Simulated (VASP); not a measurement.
A run of VASP 6.6.1:

INCAR

```
ALGO = Normal
EDIFF = 1E-6
EDIFFG = -0.005
ENCUT = 600
GGA = PS
IBRION = 2
ISIF = 3
ISMEAR = 0
LASPH = True
LCHARG = False
LREAL = False
LWAVE = False
NELM = 60
NSW = 100
PREC = Accurate
SIGMA = 0.02
```

The input KPOINTS:

```
k-points
0
Gamma
  6 6 4
```

The input POSCAR:

```
SiO2
1.0
    4.2573816869     -2.4585013378      0.0000000000
    4.2573816869      2.4585013378      0.0000000000
    0.0000000000      0.0000000000      5.4070000000
Si O
3 6
Direct
    0.4701000000      0.0000000000      0.1667000000
    0.5299500000      0.4700500000      0.5000000000
    0.0000000000      0.5299000000      0.8333000000
    0.2671000000      0.5861000000      0.7147000000
    0.8536000000      0.4137000000      0.6193000000
    0.5863000000      0.1464000000      0.3807000000
    0.1460000000      0.2679000000      0.0493000000
    0.4139000000      0.7329000000      0.2853000000
    0.7321000000      0.8540000000      0.9507000000
```

Potentials or basis: VASP PAW PBE potentials, release 64 (Si, O).

Launch:

```bash
$ cat potpaw_PBE.64/Si/POTCAR potpaw_PBE.64/O/POTCAR > POTCAR
$ mpirun -np 1 vasp_std > vasp.out
```

Hardware: 1 thread of Intel(R) Xeon(R) 6975P-C (Granite Rapids), on a shared host.

Task: Estimate the wall time of this run.

Result: It took 9.3 min on 1 thread of Intel(R) Xeon(R) 6975P-C (Granite Rapids), with other jobs on the host, peak memory 0.35 GiB. Counts: scf iterations 79, k points 47, ion steps 18.
